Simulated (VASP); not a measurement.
**TiS2: electric field gradients with PBE**

Crystal: TiS2.

```
Ti S
1.0
     3.41200    0.00000    0.00000
    -1.70600    2.95488    0.00000
     0.00000    0.00000    5.69500
Ti S
1 2
Direct
  0.00000 0.00000 0.00000
  0.33333 0.66667 0.25000
  0.66667 0.33333 0.75000
```

* Program: VASP 6.6.1
* Task: electric field gradients
* Functional: PBE
* Potentials or basis: VASP PAW PBE potentials, release 64 (Ti_sv, S)
* Cutoff: 400 eV
* k mesh: 12 × 12 × 7
* Occupations: fermi-dirac, width 0.05 eV
* Spin: no spin polarisation
* Dipole correction: no
* Further INCAR settings: ALGO = Normal; EDIFF = 1e-08; NBANDS = 19

The pressure is 0.2 GPa, the largest force is 0.125 eV/Å and the band gap on the k mesh is zero (bands 12 and 13 overlap by 0.10 eV). The largest electric field gradient by atom is Ti -19.3; S -10.9 V/Å².

Forces on the atoms (eV/Å):
```
Ti   0.000  0.000  0.000
S    0.000  0.000 -0.125
S    0.000  0.000  0.125
```

Stress tensor (GPa, compression positive):
```
-0.13  0.00  0.00
 0.00 -0.13  0.00
 0.00  0.00  0.90
```

Levels at points of the mesh, in eV from the Fermi level:
| k point | band 8 | band 9 | band 10 | band 11 | band 12 | band 13 | band 14 | band 15 | band 16 | band 17 |
| --- | --- | --- | --- | --- | --- | --- | --- | --- | --- | --- |
| (0.00, 0.00, 0.00) | -2.75 | -2.75 | -0.02 | 0.08 | 0.08 | 0.50 | 0.50 | 0.91 | 3.44 | 3.44 |
| (0.50, 0.00, 0.00) | -3.70 | -2.89 | -2.64 | -2.61 | -1.57 | 0.22 | 1.52 | 1.93 | 3.68 | 3.81 |

Electric field gradients, principal values (V/Å²):
```csv
atom,least,middle,greatest (by size)
1 Ti,9.627,9.631,-19.259
2 S,5.426,5.427,-10.853
3 S,5.426,5.427,-10.853
```

Run time: 87 s on 1 thread of Intel(R) Xeon(R) Platinum 8375C CPU @ 2.90GHz (Ice Lake), with other jobs on the host, peak memory 0.21 GiB.

Caveat: without QUAD_EFG the Cq values of the log hold for a quadrupole moment of 1 mb, not for the nuclei.
